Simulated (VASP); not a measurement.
Here is a VASP 6.6.1 calculation.

File INCAR:

```
ALGO = Normal ; EDIFF = 1E-6
ENCUT = 400 ; GGA = PE
GGA_COMPAT = False ; ISIF = 2
ISMEAR = 0 ; IVDW = 13
LASPH = True ; LCHARG = False
LREAL = False ; LWAVE = False
NBANDS = 8 ; NELM = 120
NELMDL = -8 ; PREC = Accurate
SIGMA = 0.02
```

The input KPOINTS:

```
k-points
0
Gamma
  1 1 1
```

File POSCAR:

```
H
1.0
   10.0000000000      0.0000000000      0.0000000000
    0.0000000000     10.0000000000      0.0000000000
    0.0000000000      0.0000000000     10.0000000000
H
2
Direct
    0.5000000000      0.5000000000      0.4580000000
    0.5000000000      0.5000000000      0.5420000000
```

Potentials or basis: VASP PAW PBE potentials, release 64 (H).

Run with:

```bash
$ cat potpaw_PBE.64/H/POTCAR > POTCAR
$ mpirun -np 1 vasp_gam > vasp.out
```

(1) Estimate the gap between the frontier levels.

(2) Predict the largest force.

Answers

(1) 9.72 eV.

(2) 2.278 eV/Å.

Time and hardware: the PBE+D4 single point behind this (2 atoms in its input) took 32 s (wall time) on one MPI rank of AMD EPYC 7R43 (Zen 3). The host was shared with other jobs.
